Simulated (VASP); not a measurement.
# In in VASP: single point with PBE

Aim: the single point of In with PBE.

All numbers are computed with VASP 6.6.1; they aren't measurements. Logs are shortened: lines on timing, memory, paths and dates and some standing lists are left out, and cuts for length are marked.

## 1. The cell of the first run

The cell holds a slab with vacuum, 3 atoms: a = 3.390 Å, b = 3.387 Å, c = 20.532 Å, α = 90.00°, β = 90.00°, γ = 120.03°.

## 2. Single point, PBE

INCAR

```
ALGO     = Normal         # electronic algorithm
DIPOL    = 0.5 0.5 0.500
EDIFF    = 1E-6           # SCF threshold, eV
ENCUT    = 400            # plane-wave cutoff, eV
GGA      = PE             # functional
GGA_COMPAT= False        
IDIPOL   = 3            
ISIF     = 2              # what is computed and relaxed
ISMEAR   = 0              # smearing method
LASPH    = True           # aspherical terms in the spheres
LCHARG   = False          # write CHGCAR
LDIPOL   = True         
LREAL    = False          # projectors in reciprocal space
LWAVE    = False          # write WAVECAR
NBANDS   = 26             # bands
NELM     = 120            # most SCF steps
NELMDL   = -8           
PREC     = Accurate       # precision mode
SIGMA    = 0.1            # smearing width, eV
```

KPOINTS

```
k-points
0
Gamma
  12 12 1
```

POSCAR

```
In
1.0
    3.3901944521      0.0000000000      0.0000000000
   -1.6950972261      2.9319305269      0.0000000000
    0.0000000000      0.0000000000     20.5323234863
In
3
Direct
    0.3342580503      0.6685161007      0.3652777049
    0.6685161007      0.3370322013      0.5000000000
    0.0027741510      0.0055483020      0.6347222951
```

Potentials or basis: VASP PAW PBE potentials, release 64 (In_d).

Run with:

```bash
> cat potpaw_PBE.64/In_d/POTCAR > POTCAR
> mpirun -np 1 vasp_std > vasp.out
```

OUTCAR:

```text
EDIFF = 1E-6
   ENCUT = 400
   GGA = PE
   ISIF = 2
   ISMEAR = 0
   LASPH = True
   LREAL = False
   NELM = 120
   NELMDL = -8
   PREC = Accurate

 ion  position               nearest neighbor table
   1  0.334  0.669  0.365-   2 3.39   2 3.39   2 3.39
   2  0.669  0.337  0.500-   1 3.39   3 3.39   3 3.39   1 3.39   1 3.39   3 3.39
   3  0.003  0.006  0.635-   2 3.39   2 3.39   2 3.39

  Warning from LATTYP: Monoclinic adjustment (A1->A3, A2->A1, A3->A2)!
  LATTYP: Found a base centered orthorhombic cell.
 ALAT       =     3.3901944521
 B/A-ratio  =     1.7296533095
 C/A-ratio  =     6.0563851945

  Lattice vectors:

 A1 = (   1.6950972261,  -2.9319305269,   0.0000000000)
 A2 = (   1.6950972260,   2.9319305269,   0.0000000000)
 A3 = (   0.0000000000,   0.0000000000,  20.5323234863)

Analysis of symmetry for initial positions (statically):
=====================================================================
 Subroutine PRICEL returns:
 Original cell was already a primitive cell.

 Routine SETGRP: Setting up the symmetry group for a
 base centered orthorhombic supercell.

 Subroutine GETGRP returns: Found  4 space group operations
 (whereof  2 operations were pure point group operations)
 out of a pool of  8 trial point group operations.

The static configuration has the point symmetry C_1h.
 The point group associated with its full space group is C_2h.

Analysis of symmetry for dynamics (positions and initial velocities):
=====================================================================
 Subroutine PRICEL returns:
 Original cell was already a primitive cell.

 Routine SETGRP: Setting up the symmetry group for a
 base centered orthorhombic supercell.

 Subroutine GETGRP returns: Found  4 space group operations
 (whereof  2 operations were pure point group operations)
 out of a pool of  8 trial point group operations.

The dynamic configuration has the point symmetry C_1h.
 The point group associated with its full space group is C_2h.

 Subroutine INISYM returns: Found  4 space group operations
 (whereof  2 operations are pure point group operations),
 and found     1 'primitive' translations

----------------------------------------------------------------------------------------

                                     Primitive cell

  volume of cell :     204.0875

  direct lattice vectors                    reciprocal lattice vectors
     3.390194452  0.000000000  0.000000000     0.294968331  0.170536101  0.000000000
    -1.695097226  2.931930527  0.000000000     0.000000000  0.341072202  0.000000000
     0.000000000  0.000000000 20.532323486     0.000000000  0.000000000  0.048703694

  length of vectors
     3.390194452  3.386675541 20.532323486     0.340718180  0.341072202  0.048703694

  position of ions in fractional coordinates (direct lattice)
     0.334258050  0.668516101  0.365277705
     0.668516101  0.337032201  0.500000000
     0.002774151  0.005548302  0.634722295

  ion indices of the primitive-cell ions
   primitive index   ion index
                 1           1
                 2           2
                 3           3

----------------------------------------------------------------------------------------

 KPOINTS: k-points

Automatic generation of k-mesh.
 Grid dimensions read from file:
 generate k-points for:   12   12    1

 Generating k-lattice:

  Cartesian coordinates                     Fractional coordinates (reciprocal lattice)
     0.024580694  0.014211342  0.000000000     0.083333333  0.000000000  0.000000000
     0.000000000  0.028422683  0.000000000     0.000000000  0.083333333  0.000000000
     0.000000000  0.000000000  0.048703694     0.000000000  0.000000000  1.000000000

  Length of vectors
     0.028393182  0.028422683  0.048703694

  Shift w.r.t. Gamma in fractional coordinates (k-lattice)
     0.000000000  0.000000000  0.000000000

 Subroutine IBZKPT returns following result:
 ===========================================

 Found     43 irreducible k-points:

 Following reciprocal coordinates:
            Coordinates               Weight
  0.000000  0.000000  0.000000      1.000000
  0.083333  0.000000  0.000000      4.000000
  0.166667  0.000000  0.000000      4.000000
  0.250000  0.000000  0.000000      4.000000
  0.333333 -0.000000  0.000000      4.000000
  0.416667 -0.000000  0.000000      4.000000
[... 16 lines left out ...]
  0.333333  0.166667  0.000000      4.000000
  0.416667  0.166667  0.000000      4.000000
 [... further k-points ...]
   k-points           NKPTS =     43   k-points in BZ     NKDIM =     43   number of bands    NBANDS=     26
   number of dos      NEDOS =    301   number of ions     NIONS =      3
   total plane-waves  NPLWV =  80640
   dimension x,y,z NGX =    24 NGY =   24 NGZ =  140
   dimension x,y,z NGXF=    48 NGYF=   48 NGZF=  280
   ions per type =               3
   NGX,Y,Z   is equivalent  to a cutoff of  11.77, 11.78, 11.34 a.u.
   NGXF,Y,Z  is equivalent  to a cutoff of  23.54, 23.56, 22.67 a.u.
 SYSTEM =  unknown system
   PREC   = accura    normal or accurate (medium, high low for compatibility)
   ISTART =      0    job   : 0-new  1-cont  2-samecut
   ICHARG =      2    charge: 1-file 2-atom 10-const
   ISPIN  =      1    spin polarized calculation?
   LNONCOLLINEAR =      F non collinear calculations
   LSORBIT =      F    spin-orbit coupling
   LASPH  =      T    aspherical Exc in radial PAW
   ENCUT  =  400.0 eV  29.40 Ry    5.42 a.u.   5.53  5.52 33.48*2*pi/ulx,y,z
   NELM   =    120;   NELMIN=  2; NELMDL= -8     # of ELM steps
   EDIFF  = 0.1E-05   stopping-criterion for ELM
   LREAL  =      F    real-space projection
   EDIFFG = 0.1E-04   stopping-criterion for IOM
   NSW    =      0    number of steps for IOM
   IBRION =     -1    ionic relax: 0-MD 1-quasi-New 2-CG
   NFREE  =      0    steps in history (QN), initial steepest desc. (CG)
   ISIF   =      2    stress and relaxation
   ISYM   =      2    0-nonsym 1-usesym 2-fastsym
   POTIM  = 0.5000    time-step for ionic-motion
   TEBEG  =    0.0;   TEEND  =   0.0 temperature during run
   PSTRESS=    0.0 pullay stress
   NELECT =      39.0000    total number of electrons
   NUPDOWN=      -1.0000    fix difference up-down
   EMIN   =  10.00;   EMAX   =-10.00  energy-range for DOS
   EFERMI =   0.00;   METHOD = LEGACY
   ISMEAR =     0;   SIGMA  =   0.10  broadening in eV -4-tet -1-fermi 0-gaus
   EFERMI_NEDOS =   21; number of points for ismear=-14 and -15
   IALGO  =     38    algorithm
   IMIX   =      4    mixing-type and parameters
     AMIX     =   0.40;   BMIX     =  1.00
     AMIX_MAG =   1.60;   BMIX_MAG =  1.00
  volume/ion in A,a.u.               =      68.03       459.08
  Fermi-wavevector in a.u.,A,eV,Ry     =   0.942955  1.781926 12.097809  0.889164
  Thomas-Fermi vector in A             =   2.070615
   LORBIT       =      0    0 simple, 1 ext, 2 COOP (PROOUT), +10 PAW based schemes
   GGA     = PE    functional components
   LHFCALC =     F    Hartree Fock is set to
   AEXX    =    0.0000 exact exchange contribution
   IVDW    =     0    specifies the selected vdW correction
   LEPSILON=     F    determine dielectric tensor
   LRPA    =     F    only Hartree local field effects (RPA)
 non-spin polarized calculation
 Gauss-broadening in eV      SIGMA  =   0.10
  energy-cutoff  :      400.00
  volume of cell :      204.09
 maximum number of plane-waves:      3767
 NGX is ok and might be reduce to    24

 number of electron      38.9999981 magnetization

 dipolmoment           0.000000      0.000000      0.000001 electrons x Angstroem

 Free energy of the ion-electron system (eV)
  ---------------------------------------------------
  ext. energy  EPLUGINS =         0.00000000
  ---------------------------------------------------
  free energy    TOTEN  =        -7.31198583 eV

  energy without entropy =       -7.30201938  energy(sigma->0) =       -7.30700260

 E-fermi :   0.5019     XC(G=0):  -4.7871

 val. band max:        0.4336906071   @ k =   0.5000   0.2500   0.0000
 cond. band min:       0.5615891697   @ k =   0.4167   0.0833   0.0000
 fundamental gap:      0.1278985626
 Fermi energy:         0.5019158730

 k-point     1 :       0.0000    0.0000    0.0000
  band No.  band energies     occupation
      1     -14.0683      2.00000
      2     -14.0579      2.00000
      3     -14.0154      2.00000
      4     -13.9906      2.00000
      5     -13.9886      2.00000
      6     -13.9850      2.00000
[... 18 lines left out ...]
     25       8.2168      0.00000
     26       8.7905      0.00000

 k-point     2 :       0.0833    0.0000    0.0000
  band No.  band energies     occupation
      1     -14.0583      2.00000
      2     -14.0538      2.00000
      3     -14.0140      2.00000
      4     -13.9932      2.00000
      5     -13.9838      2.00000
      6     -13.9754      2.00000
[... 18 lines left out ...]
     25       7.4369      0.00000
     26       8.2963      0.00000

 k-point     3 :       0.1667    0.0000    0.0000
  band No.  band energies     occupation
      1     -14.0659      2.00000
      2     -14.0436      2.00000
      3     -14.0060      2.00000
      4     -13.9907      2.00000
      5     -13.9874      2.00000
      6     -13.9535      2.00000
[... 18 lines left out ...]
     25       6.1406      0.00000
     26       6.2902      0.00000

 k-point     4 :       0.2500    0.0000    0.0000
  band No.  band energies     occupation
      1     -14.0960      2.00000
      2     -14.0578      2.00000
      3     -14.0093      2.00000
      4     -13.9948      2.00000
      5     -13.9834      2.00000
      6     -13.9445      2.00000
[... 18 lines left out ...]
     25       5.5229      0.00000
     26       6.3089      0.00000
[... 496 lines left out ...]
      1     -14.0774      2.00000
      2     -14.0388      2.00000
      3     -14.0235      2.00000
      4     -14.0016      2.00000
      5     -13.9864      2.00000
      6     -13.9546      2.00000
[... 18 lines left out ...]
     25       4.2496      0.00000
     26       5.4753      0.00000

 k-point    23 :       0.3333    0.1667    0.0000
  band No.  band energies     occupation
      1     -14.0977      2.00000
      2     -14.0428      2.00000
      3     -14.0325      2.00000
      4     -14.0104      2.00000
      5     -14.0016      2.00000
      6     -13.9679      2.00000
[... 18 lines left out ...]
     25       4.1931      0.00000
     26       5.1556      0.00000

 k-point    24 :       0.4167    0.1667    0.0000
  band No.  band energies     occupation
      1     -14.1054      2.00000
      2     -14.0479      2.00000
      3     -14.0344      2.00000
      4     -14.0110      2.00000
      5     -14.0086      2.00000
      6     -13.9699      2.00000
[... 18 lines left out ...]
     25       3.7403      0.00000
     26       5.0956      0.00000

 [... further k-points ...]

------------------------ aborting loop because EDIFF is reached ----------------------------------------

 vacuum level on the upper side and lower side of the slab       (xc-potential included)        -0.187        -0.187

  FORCE on cell =-STRESS in cart. coord.  units (eV):
  Direction    XX          YY          ZZ          XY          YZ          ZX
  --------------------------------------------------------------------------------------
  -------------------------------------------------------------------------------------
  Total       -1.1984121     -1.2164636     -0.3275120      0.0000000     -0.0007676      0.0000000
  in kB       -9.4080665     -9.5497787     -2.5711147      0.0000000     -0.0060261      0.0000000
  external PRESSURE =      -7.1763199 kB  Pullay stress =       0.0000000 kB

 VOLUME and BASIS-vectors are now :
 -----------------------------------------------------------------------------
  energy-cutoff  :      400.00
  volume of cell :      204.09
      direct lattice vectors                 reciprocal lattice vectors
     3.390194452  0.000000000  0.000000000     0.294968331  0.170536101  0.000000000
    -1.695097226  2.931930527  0.000000000     0.000000000  0.341072202  0.000000000
     0.000000000  0.000000000 20.532323486     0.000000000  0.000000000  0.048703694

 POSITION                                       TOTAL-FORCE (eV/Angst)
 -----------------------------------------------------------------------------------
     -0.00000      1.96004      7.50000         0.000000     -0.000025      0.052522
      1.69510      0.98815     10.26616         0.000000      0.000000      0.000000
     -0.00000      0.01627     13.03232        -0.000000      0.000025     -0.052522
 -----------------------------------------------------------------------------------
    total drift:                               -0.000001     -0.000202      0.000140

  FREE ENERGIE OF THE ION-ELECTRON SYSTEM (eV)
  ---------------------------------------------------
  free  energy   TOTEN  =        -7.3119858254 eV

  energy  without entropy=       -7.3020193814  energy(sigma->0) =       -7.30700260

 vacuum level on the upper side and lower side of the slab         4.264         4.264
```

It took 3.2 min on 1 thread of Intel Xeon 8481C, shared host; peak memory 0.33 GiB.

What came out:

| Quantity | Value |
| --- | --- |
| Free energy | -7.3120 eV |
| Largest force | 0.053 eV/Å |
| Band gap on the k mesh | zero (an odd number of electrons rules out a gap without spin polarisation) |

Forces on the atoms (eV/Å):
```
In   0.000  0.000  0.053
In   0.000  0.000  0.000
In   0.000  0.000 -0.053
```

Levels at points of the mesh, in eV from the Fermi level:
| k point | band 17 | band 18 | band 19 | band 20 | band 21 | band 22 |
| --- | --- | --- | --- | --- | --- | --- |
| (0.00, 0.00, 0.00) | -7.45 | -5.50 | -1.98 | 0.87 | 3.18 | 3.66 |
| (0.50, 0.00, 0.00) | -3.90 | -2.80 | -2.37 | -0.85 | -0.69 | 2.63 |
| (0.00, 0.50, 0.00) | -3.88 | -2.78 | -2.37 | -0.84 | -0.69 | 2.63 |

Caveat: spin-orbit coupling is left out, which moves the levels of the heavy elements.

The gap in the log of VASP goes by the Fermi energy; the results here count the filled bands.